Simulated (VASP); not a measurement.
Input of a VASP 6.6.1 run:

File INCAR:

```
PREC = Accurate ; ENCUT = 520
EDIFF = 1E-6 ; ISMEAR = -1
SIGMA = 0.05 ; LREAL = False
LASPH = True ; NELM = 150
ALGO = Normal ; ISIF = 2
LWAVE = False ; LCHARG = True
ISPIN = 2 ; MAGMOM = -0.412 1.211 1.211 1.21
LORBIT = 11 ; NUPDOWN = 3.22
LMAXMIX = 4 ; GGA = PS
LELF = True ; LVHAR = True
NBANDS = 32
```

Contents of KPOINTS:

```
Automatic mesh
0
Gamma
  10 10 10
```

Contents of POSCAR:

```
TiCo3
1.0
    3.5710000000      0.0000000000      0.0000000000
    0.0000000000      3.5710000000      0.0000000000
    0.0000000000      0.0000000000      3.5710000000
Ti Co
1 3
Direct
    0.0000000000      0.0000000000      0.0000000000
    0.0000000000      0.5000000000      0.5000000000
    0.5000000000      0.0000000000      0.5000000000
    0.5000000000      0.5000000000      0.0000000000
```

Potentials or basis: VASP PAW PBE potentials, release 64 (Ti_sv, Co).

The run is started by

```console
$ cat potpaw_PBE.64/Ti_sv/POTCAR potpaw_PBE.64/Co/POTCAR > POTCAR
$ mpirun -np 1 vasp_std > vasp.out
```

Estimate the pressure.

-2.0 GPa.

Caveat: the PAW data sets were made with another functional, which shifts forces and pressure a little; the total moment is fixed, so each spin has its own Fermi level and the state may be an excited one.

Time and hardware: the PBEsol single point behind this (4 atoms in its input) took 2.6 min on one MPI rank of Intel Xeon 6975P-C (Granite Rapids). The host was shared with other jobs.
